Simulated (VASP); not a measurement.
Wanted: the native input for a VASP 6.6.1 run.

```
Task                   : relaxation of cell and atoms
Functional             : LDA
Potentials or basis    : VASP PAW LDA potentials, release 64 (B, N)
Cutoff                 : 600 eV
k mesh                 : 10 × 10 × 10
Occupations            : gaussian, width 0.1 eV
Spin                   : no spin polarisation
Dipole correction      : no
Further INCAR settings : ALGO = Normal; EDIFF = 1e-07; IBRION = 2; EDIFFG = -0.05; NSW = 100; ISIF = 3
```

The structure of BN lies in POSCAR:

```
BN
1.0
    0.0000000000      1.8130010000      1.8130010000
    1.8130010000      0.0000000000      1.8130010000
    1.8130010000      1.8130010000      0.0000000000
B N
1 1
Direct
    0.0000000000      0.0000000000      0.0000000000
    0.2500000000      0.2500000000      0.2500000000
```

These files were run (other wordings do the same):

INCAR

```
SYSTEM = BN
ALGO = Normal
EDIFF = 1E-7
EDIFFG = -0.05
ENCUT = 600
GGA_COMPAT = .False.
IBRION = 2
ISIF = 3
ISMEAR = 0
LASPH = .True.
LCHARG = .False.
LREAL = .False.
LWAVE = .False.
NELM = 120
NELMIN = 4
NSW = 100
PREC = Accurate
SIGMA = 0.1
```

KPOINTS

```
k-points
0
Gamma
  10 10 10
  0 0 0
```

Potentials or basis: VASP PAW LDA potentials, release 64 (B, N).

The run is started by

```console
$ cat potpaw_LDA.64/B/POTCAR potpaw_LDA.64/N/POTCAR > POTCAR
$ mpirun -np 1 vasp_std > vasp.out
```

It gave:

- Relaxed volume: 5.75 Å³/atom
- Relaxed cell: a = 2.533 Å, b = 2.533 Å, c = 2.533 Å, α = 60.00°, β = 60.00°, γ = 60.00°
- Space group after relaxing (to 0.1 Å): F-43m (No. 216)
- Energy gained by relaxing: 9.2 meV/atom
- Ionic steps: 3
- Pressure after relaxing: -0.1 GPa
- Band gap on the k mesh: 4.38 eV (least direct gap 8.81 eV)

Run time: 9.4 s on 1 thread of Intel(R) Xeon(R) Processor (Emerald Rapids), on a shared host, peak memory 0.12 GiB.
